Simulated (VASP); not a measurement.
Input of a VASP 6.6.1 run:

The input INCAR:

```
SYSTEM = DyMgF
PREC = Accurate
ENCUT = 600
EDIFF = 1E-7
ISMEAR = 0
SIGMA = 0.2
LREAL = .False.
LASPH = .True.
NELM = 200
ALGO = Normal
ISIF = 3
LWAVE = .False.
LCHARG = .False.
GGA = PE
IBRION = 2
NSW = 36
EDIFFG = -0.08
GGA_COMPAT = .False.
NELMIN = 4
LMAXMIX = 6
```

File KPOINTS:

```
Automatic mesh
0
Gamma
  5 5 6
  0 0 0
```

POSCAR

```
DyMgF
1.0
    4.2896588900      0.0000000000      0.0000000000
   -2.1448294400      3.7149535700      0.0000000000
    0.0000000000      0.0000000000      3.4696641900
Dy Mg F
1 1 1
Direct
    0.6666666700      0.3333333300      0.0000000000
    0.3333333300      0.6666666700      0.5000000000
    0.0000000000      0.0000000000      0.5000000000
```

Potentials or basis: VASP PAW PBE potentials, release 64 (Dy_3, Mg, F), 4f in core.

Command:

```console
$ cat potpaw_PBE.64/Dy_3/POTCAR potpaw_PBE.64/Mg/POTCAR potpaw_PBE.64/F/POTCAR > POTCAR
$ mpirun -np 1 vasp_std > vasp.out
```

(1) Estimate the space group after relaxing (to 0.1 Å).

(2) What does it give for the relaxed volume?

(3) What does it give for the relaxed cell?

(4) What does it give for the band gap on the k mesh?

Answers

(1) P-6m2 (No. 187).

(2) 20.07 Å³/atom.

(3) a = 3.736 Å, b = 3.736 Å, c = 4.983 Å, α = 90.00°, β = 90.00°, γ = 120.00°.

(4) zero (filled and empty bands touch).

Caveat: a cell axis changed by over 15 % at a fixed basis, so the end point is rough; spin-orbit coupling is left out, which moves the levels of the heavy elements; the 4f electrons are frozen in the core, so they carry no moment and show no levels; the run has no spin polarisation.

Time and hardware: the PBE cell relaxation behind this (3 atoms in its input) took 2.7 min on one MPI rank of Intel Xeon 8481C. The host was shared with other jobs, which can slow a run.
